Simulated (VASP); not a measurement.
System: ClH, in a box.

```
Cl H
1.0
    11.72974    0.00000    0.00000
     0.00000   12.22974    0.00000
     0.00000    0.00000   12.72974
Cl H
1 1
Direct
  0.51690 0.55795 0.49393
  0.49334 0.45579 0.50607
```

Base run:

| Quantity | Value |
| --- | --- |
| Program | VASP 6.6.1 |
| Functional | PBEsol |
| Potentials or basis | VASP PAW PBE potentials, release 64 (Cl, H) |
| Cutoff | 400 eV |
| k mesh | 1 × 1 × 1 |
| Occupations | gaussian, width 0.005 eV |
| Spin | no spin polarisation |

Its results: gap between the frontier levels 6.89 eV; largest force 0.014 eV/Å.

Task: The run is repeated on the same cell with these changes: functional from PBEsol to PBE. What comes out?

Result: Gap between the frontier levels 6.84 eV; largest force 0.086 eV/Å.

Caveats: the PAW data sets were made with another functional, which shifts forces and pressure a little (at least some runs).

Wall-clock times with 2 atoms in the input: PBEsol single point, 71 s; PBE single point, 1.8 min. They ran on one MPI rank of Intel Xeon 8481C. Launch command: `mpirun -np 1 vasp_gam > vasp.out`. Each time covers all that its run computed. The hosts were shared, so the times are rough.
